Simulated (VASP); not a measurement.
# KTaO3 (R-3m) in VASP: a series of runs, part 2 of 2

VASP 6.6.1.

## (3) Single point, r2SCAN

Input file POSCAR:

```
KTaO3
1.0
    4.0981655192     -0.6304870029     -0.6304870029
   -0.6304870029      4.0981655192     -0.6304870029
   -0.6304870029     -0.6304870029      4.0981655192
K Ta O
1 1 3
Direct
    0.5000000000      0.5000000000      0.5000000000
    0.0000000000      0.0000000000      0.0000000000
    0.5000000000      0.0000000000      0.0000000000
    0.0000000000      0.5000000000      0.0000000000
    0.0000000000      0.0000000000      0.5000000000
```

Input file INCAR.step1:

```
SYSTEM = KTaO3
PREC = Accurate
ENCUT = 520
ISMEAR = 0
SIGMA = 0.05
LREAL = .FALSE.
LASPH = .TRUE.
NELM = 60
NBANDS = 27
GGA = PE
ALGO = Normal
EDIFF = 1E-4
LWAVE = .TRUE.
LCHARG = .FALSE.
```

Input file INCAR.step2:

```
SYSTEM = KTaO3
PREC = Accurate
ENCUT = 520
EDIFF = 1E-7
ISMEAR = 0
SIGMA = 0.05
LREAL = .FALSE.
LASPH = .TRUE.
NELM = 60
ALGO = Normal
ISIF = 2
LWAVE = .FALSE.
LCHARG = .FALSE.
METAGGA = R2SCAN
LMIXTAU = .TRUE.
NBANDS = 27
ISTART = 1
```

Input file KPOINTS:

```
Automatic mesh
0
G
  6 6 6
  0 0 0
```

Potentials or basis: VASP PAW PBE potentials, release 64 (K_sv, Ta_pv, O).

Run with:

```
> cat potpaw_PBE.64/K_sv/POTCAR potpaw_PBE.64/Ta_pv/POTCAR potpaw_PBE.64/O/POTCAR > POTCAR
> cp INCAR.step1 INCAR
> mpirun -np 1 vasp_std > vasp.out
> cp INCAR.step2 INCAR
> mpirun -np 1 vasp_std > vasp.out
```

OUTCAR:

```text
SYSTEM = KTaO3
   PREC = Accurate
   ENCUT = 520
   EDIFF = 1E-7
   ISMEAR = 0
   LREAL = .FALSE.
   LASPH = .TRUE.
   NELM = 60
   ISIF = 2
   METAGGA = R2SCAN
   ISTART = 1

 ion  position               nearest neighbor table
   1  0.500  0.500  0.500-   2 2.46   2 2.46   4 2.53   5 2.53   3 2.53   4 2.53   5 2.53   3 2.53

   2  0.000  0.000  0.000-   3 2.10   4 2.10   5 2.10   5 2.10   4 2.10   3 2.10   1 2.46   1 2.46
[... 927 lines left out ...]
  Direction    XX          YY          ZZ          XY          YZ          ZX
  --------------------------------------------------------------------------------------
  -------------------------------------------------------------------------------------
  Total        0.2449585      0.2449585      0.2449585     13.6656078     13.6656078     13.6656078
  in kB        6.1864228      6.1864228      6.1864228    345.1247288    345.1247288    345.1247288
  external PRESSURE =       6.1864228 kB  Pullay stress =       0.0000000 kB

 VOLUME and BASIS-vectors are now :
 -----------------------------------------------------------------------------
  energy-cutoff  :      520.00
  volume of cell :       63.44
      direct lattice vectors                 reciprocal lattice vectors
     4.098165519 -0.630487003 -0.630487003     0.258471566  0.046994830  0.046994830
    -0.630487003  4.098165519 -0.630487003     0.046994830  0.258471566  0.046994830
    -0.630487003 -0.630487003  4.098165519     0.046994830  0.046994830  0.258471566

 POSITION                                       TOTAL-FORCE (eV/Angst)
 -----------------------------------------------------------------------------------
      1.41860      1.41860      1.41860         0.000000      0.000000     -0.000000
      0.00000      0.00000      0.00000        -0.000000     -0.000000     -0.000000
      2.04908     -0.31524     -0.31524         0.000000     -0.000000      0.000000
     -0.31524      2.04908     -0.31524        -0.000000     -0.000000     -0.000000
     -0.31524     -0.31524      2.04908         0.000000     -0.000000     -0.000000
 -----------------------------------------------------------------------------------
    total drift:                                0.000000      0.000000     -0.000000

  FREE ENERGIE OF THE ION-ELECTRON SYSTEM (eV)
  ---------------------------------------------------
  free  energy   TOTEN  =       -79.9628400039 eV

  energy  without entropy=      -79.9623193429  energy(sigma->0) =      -79.96257967
```

OSZICAR.step1:

```text
N       E                     dE             d eps       ncg     rms          rms(c)
DAV:   1     0.333187508533E+03    0.33319E+03   -0.20884E+04  1728   0.141E+03
DAV:   2    -0.239681816353E+02   -0.35716E+03   -0.34522E+03  2059   0.408E+02
DAV:   3    -0.437054583222E+02   -0.19737E+02   -0.19630E+02  2404   0.924E+01
DAV:   4    -0.443784724446E+02   -0.67301E+00   -0.67198E+00  2791   0.114E+01
DAV:   5    -0.443841872016E+02   -0.57148E-02   -0.57140E-02  2312   0.907E-01    0.285E+01
DAV:   6    -0.350894241049E+02    0.92948E+01   -0.48927E+01  1927   0.423E+01    0.152E+01
DAV:   7    -0.345669704254E+02    0.52245E+00   -0.83126E+00  1915   0.149E+01    0.102E+01
DAV:   8    -0.346651446185E+02   -0.98174E-01   -0.47661E+00  2190   0.104E+01    0.571E+00
DAV:   9    -0.342776107280E+02    0.38753E+00   -0.14567E+00  2010   0.564E+00    0.101E+00
DAV:  10    -0.342753738671E+02    0.22369E-02   -0.40297E-02  2239   0.130E+00    0.403E-01
DAV:  11    -0.342751526838E+02    0.22118E-03   -0.42681E-03  2418   0.397E-01    0.159E-01
DAV:  12    -0.342751511715E+02    0.15122E-05   -0.20041E-03  1941   0.225E-01    0.823E-02
DAV:  13    -0.342750981136E+02    0.53058E-04   -0.20375E-04  1178   0.842E-02
   1 F= -.34275098E+02 E0= -.34274539E+02  d E =-.111809E-02
```

Wall time 68 s (1 thread of Intel Xeon 6975P-C (Granite Rapids), shared host); peak memory 0.22 GiB.

What came out:

```
Free energy            : -79.9628 eV
Pressure               : 0.6 GPa
Band gap on the k mesh : zero (bands 19 and 20 overlap by 0.07 eV)
```

Caveat: the PAW data sets were made with another functional, which shifts forces and pressure a little; spin-orbit coupling is left out, which moves the levels of the heavy elements.

## (4) Single point, r2SCAN

Changes to POSCAR since step 3:

```diff
@@ -2,5 +2,5 @@
 1.0
-    4.0981655192     -0.6304870029     -0.6304870029
-   -0.6304870029      4.0981655192     -0.6304870029
-   -0.6304870029     -0.6304870029      4.0981655192
+    3.9998015887     -0.2105158731     -0.2105158731
+   -0.2105158731      3.9998015887     -0.2105158731
+   -0.2105158731     -0.2105158731      3.9998015887
 K Ta O
```

Input file INCAR.step1:

```
PREC = Accurate
ENCUT = 520
ISMEAR = 0
SIGMA = 0.05
LREAL = False
LASPH = True
NELM = 80
NBANDS = 27
GGA = PE
ALGO = Normal
EDIFF = 1E-4
LWAVE = True
LCHARG = False
```

Input file INCAR.step2:

```
PREC = Accurate
ENCUT = 520
EDIFF = 1E-7
ISMEAR = 0
SIGMA = 0.05
LREAL = False
LASPH = True
NELM = 80
ALGO = Normal
ISIF = 2
LWAVE = False
LCHARG = False
METAGGA = R2SCAN
LMIXTAU = True
NBANDS = 27
ISTART = 1
```

Input file KPOINTS:

```
Automatic mesh
0
Gamma
  6 6 6
```

Run with:

```
> cat potpaw_PBE.64/K_sv/POTCAR potpaw_PBE.64/Ta_pv/POTCAR potpaw_PBE.64/O/POTCAR > POTCAR
> cp INCAR.step1 INCAR
> mpirun -np 1 vasp_std > vasp.out
> cp INCAR.step2 INCAR
> mpirun -np 1 vasp_std > vasp.out
```

Run time: 91 s. Hardware: 1 thread of Intel Xeon 6975P-C (Granite Rapids), shared host; peak memory 0.2 GiB.

The run converged. Its results:

* Free energy: -86.4130 eV
* Pressure: 0.9 GPa
* Band gap on the k mesh: 1.85 eV (least direct gap 2.26 eV)

Stress tensor (GPa, compression positive):
```
 0.86 11.62 11.62
11.62  0.86 11.62
11.62 11.62  0.86
```

Levels at points of the mesh, in eV from the valence-band top:
```csv
k point,band 16,band 17,band 18,band 19,band 20,band 21,band 22,band 23
"(0.00, 0.00, 0.00)",-1.35,-0.57,-0.57,-0.41,1.85,2.35,2.35,6.62
"(0.50, 0.00, 0.00)",-2.23,-1.75,-1.39,-0.60,2.43,4.96,5.01,6.71
"(0.50, 0.50, 0.00)",-1.96,-1.66,-1.52,-0.10,4.51,5.31,6.32,7.70
"(0.50, 0.50, 0.50)",-3.53,-0.09,-0.09,0.00,5.97,6.64,6.64,8.67
```

Caveat: the PAW data sets were made with another functional, which shifts forces and pressure a little; spin-orbit coupling is left out, which moves the levels of the heavy elements. A k mesh can miss the band edges.

## (5) Single point, r2SCAN

Changes to POSCAR since step 4:

```diff
@@ -2,5 +2,5 @@
 1.0
-    3.9998015887     -0.2105158731     -0.2105158731
-   -0.2105158731      3.9998015887     -0.2105158731
-   -0.2105158731     -0.2105158731      3.9998015887
+    4.0033429269      0.2502089329      0.2502089329
+    0.2502089329      4.0033429269      0.2502089329
+    0.2502089329      0.2502089329      4.0033429269
 K Ta O
```

Input file INCAR.step1:

```
SYSTEM = KTaO3
ALGO = Normal ; EDIFF = 1E-4
ENCUT = 520 ; GGA = PE
ISMEAR = 0 ; LASPH = .TRUE.
LCHARG = .FALSE. ; LREAL = .FALSE.
LWAVE = .TRUE. ; NBANDS = 27
NELM = 80 ; PREC = Accurate
SIGMA = 0.05
```

Input file INCAR.step2:

```
SYSTEM = KTaO3
ALGO = Normal ; EDIFF = 1E-7
ENCUT = 520 ; ISIF = 2
ISMEAR = 0 ; ISTART = 1
LASPH = .TRUE. ; LCHARG = .TRUE.
LELF = .TRUE. ; LMIXTAU = .TRUE.
LREAL = .FALSE. ; LVHAR = .TRUE.
LWAVE = .FALSE. ; METAGGA = R2SCAN
NBANDS = 27 ; NELM = 80
PREC = Accurate ; SIGMA = 0.05
```

Input file KPOINTS:

```
k-points
0
G
  6 6 6
  0 0 0
```

Run with:

```
> cat potpaw_PBE.64/K_sv/POTCAR potpaw_PBE.64/Ta_pv/POTCAR potpaw_PBE.64/O/POTCAR > POTCAR
> cp INCAR.step1 INCAR
> mpirun -np 1 vasp_std > vasp.out
> cp INCAR.step2 INCAR
> mpirun -np 1 vasp_std > vasp.out
```

Wall time 86 s (1 thread of Intel Xeon 6975P-C (Granite Rapids), shared host); peak memory 0.2 GiB.

The run converged. Its results:

```
Free energy            : -86.2004 eV
Pressure               : 0.8 GPa
Band gap on the k mesh : 1.93 eV (least direct gap 2.26 eV)
```

Stress tensor (GPa, compression positive):
```
  0.82 -13.51 -13.51
-13.51   0.82 -13.51
-13.51 -13.51   0.82
```

Levels at points of the mesh, in eV from the valence-band top:
```tsv
k point	band 16	band 17	band 18	band 19	band 20	band 21	band 22	band 23
(0.00, 0.00, 0.00)	-1.43	-0.78	-0.34	-0.34	1.93	1.93	2.28	6.46
(0.50, 0.00, 0.00)	-2.32	-1.76	-1.59	-0.52	2.27	4.73	4.92	6.56
(0.50, 0.50, 0.00)	-2.08	-1.66	-1.55	-0.11	4.62	4.90	6.16	7.53
(0.50, 0.50, 0.50)	-3.86	-0.20	0.00	0.00	6.09	6.09	6.56	8.97
```

Caveat: the PAW data sets were made with another functional, which shifts forces and pressure a little; spin-orbit coupling is left out, which moves the levels of the heavy elements. A k mesh can miss the band edges.

## (6) Single point, r2SCAN

Changes to POSCAR since step 5:

```diff
@@ -2,5 +2,5 @@
 1.0
-    4.0033429269      0.2502089329      0.2502089329
-    0.2502089329      4.0033429269      0.2502089329
-    0.2502089329      0.2502089329      4.0033429269
+    4.1214684602      0.7797372763      0.7797372763
+    0.7797372763      4.1214684602      0.7797372763
+    0.7797372763      0.7797372763      4.1214684602
 K Ta O
```

Input file INCAR.step1:

```
PREC     = Accurate       # precision mode
ENCUT    = 520            # plane-wave cutoff, eV
ISMEAR   = 0              # smearing method
SIGMA    = 0.05           # smearing width, eV
LREAL    = F              # projectors in reciprocal space
LASPH    = T              # aspherical terms in the spheres
NELM     = 80             # most SCF steps
NBANDS   = 27             # bands
GGA      = PE             # functional
ALGO     = Normal         # electronic algorithm
EDIFF    = 1E-4           # SCF threshold, eV
LWAVE    = T              # write WAVECAR
LCHARG   = F              # write CHGCAR
```

Input file INCAR.step2:

```
PREC     = Accurate       # precision mode
ENCUT    = 520            # plane-wave cutoff, eV
EDIFF    = 1E-7           # SCF threshold, eV
ISMEAR   = 0              # smearing method
SIGMA    = 0.05           # smearing width, eV
LREAL    = F              # projectors in reciprocal space
LASPH    = T              # aspherical terms in the spheres
NELM     = 80             # most SCF steps
ALGO     = Normal         # electronic algorithm
ISIF     = 2              # what is computed and relaxed
LWAVE    = F              # write WAVECAR
LCHARG   = T              # write CHGCAR
METAGGA  = R2SCAN         # meta-GGA
LMIXTAU  = T            
LELF     = T              # ELF
LVHAR    = T            
NBANDS   = 27             # bands
ISTART   = 1
```

Input file KPOINTS:

```
regular mesh
0
Gamma
  6 6 6
```

Potentials or basis: VASP PAW PBE potentials, release 64 (K_sv, Ta_pv, O).

Run with:

```
> cat potpaw_PBE.64/K_sv/POTCAR potpaw_PBE.64/Ta_pv/POTCAR potpaw_PBE.64/O/POTCAR > POTCAR
> cp INCAR.step1 INCAR
> mpirun -np 1 vasp_std > vasp.out
> cp INCAR.step2 INCAR
> mpirun -np 1 vasp_std > vasp.out
```

Wall time 70 s (1 thread of Intel Xeon 6975P-C (Granite Rapids), shared host); peak memory 0.22 GiB.

It converged, with:

- Free energy: -78.4296 eV
- Pressure: 4.8 GPa
- Band gap on the k mesh: zero (bands 19 and 20 overlap by 0.68 eV)

Stress tensor (GPa, compression positive):
```
  4.75 -41.11 -41.11
-41.11   4.75 -41.11
-41.11 -41.11   4.75
```

Levels at points of the mesh, in eV from the Fermi level:
```
           k point  band 15  band 16  band 17  band 18  band 19  band 20  band 21  band 22  band 23  band 24
(0.00, 0.00, 0.00)    -2.74    -2.74    -0.96    -0.88    -0.55    -0.55     0.15     0.15     3.07     3.07
(0.50, 0.00, 0.00)    -3.22    -3.11    -2.85    -2.74    -0.19    -0.12     1.61     1.87     3.39     4.81
(0.50, 0.50, 0.00)    -3.70    -3.49    -2.47    -1.97    -0.20     1.36     1.65     2.29     4.08     6.71
(0.50, 0.50, 0.50)    -3.86    -3.86    -0.77     0.13     0.13     2.32     2.32     2.74     7.15     7.15
```

Caveat: the cell stands under pressure; the PAW data sets were made with another functional, which shifts forces and pressure a little; spin-orbit coupling is left out, which moves the levels of the heavy elements.

## (7) The runs side by side

| cell | gap on the mesh (eV) | pressure (GPa) |
| --- | --- | --- |
| a = 4.101 Å, angles 75.7°, 5 atoms | 0.73 | 0.9 |
| a = 4.194 Å, angles 105.7°, 5 atoms | none | 0.6 |
| a = 4.011 Å, angles 95.9°, 5 atoms | 1.85 | 0.9 |
| a = 4.019 Å, angles 82.7°, 5 atoms | 1.93 | 0.8 |
| a = 4.266 Å, angles 67.3°, 5 atoms | none | 4.8 |

Alike in all rows: task single point; level r2SCAN; potentials or basis VASP PAW PBE potentials, release 64 (K_sv, Ta_pv, O); no spin polarisation; k mesh 6 × 6 × 6; cutoff (eV) 520; smearing gaussian 0.05 eV.

Caveats: the PAW data sets were made with another functional, which shifts forces and pressure a little; spin-orbit coupling is left out, which moves the levels of the heavy elements; the cell stands under pressure (at least some runs).

Absolute energies hang on the potentials; compare differences alone.
